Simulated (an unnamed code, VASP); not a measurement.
**Two plane-wave programs on LiTlSe2**

```
Li Se Tl
1.0
     4.26392    0.00000    0.00000
     0.00000    4.26392    0.00000
     0.00000    0.00000    5.98025
Li Se Tl
1 2 1
Direct
  0.00000 0.00000 0.00000
  0.00000 0.50000 0.22921
  0.50000 0.00000 0.77079
  0.50000 0.50000 0.50000
```

Alike in both runs: task single point; functional HSE06; k mesh 4 × 4 × 2; no spin polarisation.

```csv
,VASP,unnamed code
version,VASP 6.6.1,unnamed code
potentials or method,"VASP PAW PBE potentials, release 64 (Li_sv, Se, Tl_d)",plane waves
plane-wave cutoff (eV),650,420
occupations,"gaussian, width 0.01 eV",fixed
valence electrons in the cell,28,48
```

|  | VASP | unnamed code | unnamed code less VASP |
| --- | --- | --- | --- |
| gap on the k mesh at the Fermi level (eV) | 1.17 | 1.17 | +0.003 |
| pressure (GPa) | -0.4 | -0.3 | +0.09 |
| rms of the force components (eV/Å) | 0.050 | 0.050 | -0.0002 |

VASP's potentials hold 28 valence electrons a cell and the unnamed code's 48, so a difference there can come from the potentials and not from the codes. The unnamed code's warnings: stress exchange threshold loose, stress scf threshold loose.

The k mesh is coarse, so the values compare programs but aren't converged. Spin-orbit coupling is off throughout.

Cost of the runs:

|  | VASP | unnamed code |
| --- | --- | --- |
| wall time | not given | 24 s |
| run on | 1 core | 4 threads |
| processor | AMD EPYC 7R43 (Zen 3) | Arm Neoverse V1 |
| launch command | `mpirun -np 1 vasp_std > vasp.out` | `dft run input.yaml --threads 4 --pin off --max-ram 3686MiB --backend cpu --events-out ev --progress --plain --runs-dir out` |

Each time is that of a single run on a host shared with other jobs, which can slow it. A run may also have computed things that aren't shown. The unnamed code was a development build. These times show the scale of the cost.
